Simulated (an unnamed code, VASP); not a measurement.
## One calculation of MoSe, two programs

```
Mo Se
1.0
     0.00000    2.70875    2.70875
     2.70875    0.00000    2.70875
     2.70875    2.70875    0.00000
Mo Se
1 1
Cartesian
  0.0000 0.0000 0.0000
  1.3544 1.3544 1.3544
```

Alike in both runs: task relaxation of cell and atoms; functional PBE; k mesh 6 × 6 × 6; occupations gaussian, width 0.1 eV; collinear spin.

```csv
,VASP,unnamed code
version,VASP 6.6.1,unnamed code
potentials or method,"VASP PAW PBE potentials, release 64 (Mo_sv, Se), cutoff 600 eV","scalar-relativistic, plane waves, PAW"
valence electrons in the cell,20,30
```

|  | VASP | unnamed code | unnamed code less VASP |
| --- | --- | --- | --- |
| gap on the k mesh at the Fermi level, each at its own relaxed structure (eV) | none | none | - |
| net moment per atom (μB) | 0.61 | 0.60 | -0.012 |
| size of the moment on the site where the two differ most (μB) | 1.08 | 0.84 | -0.238 |
| relaxed volume (Å³/atom) | 22.98 | 22.91 | -0.070 |
| relaxed cell length with the largest relative difference (Å) | 4.021 | 4.016 | -0.0041 |

Site moments also hang on the region over which each program counts them. A gap of «none» marks a metal or a gap that the smearing closes. VASP's potentials hold 20 valence electrons a cell and the unnamed code's 30, so a difference there can come from the potentials and not from the codes.

Noted on VASP's run: the volume moved by over 15 %.

Time and hardware:

- unnamed code: 17 s of wall time on 1 thread of an Intel Xeon at 2.7 GHz, started by `dft run input.yaml --threads 1 --pin off --max-ram 2560MiB --backend cpu --events-out ev --progress --plain --runs-dir out`.

Each time is that of a single run on a host shared with other jobs, which can slow it. The unnamed code's time covers its whole relaxation, of 3 steps. The unnamed code was a development build. These times show the scale of the cost.
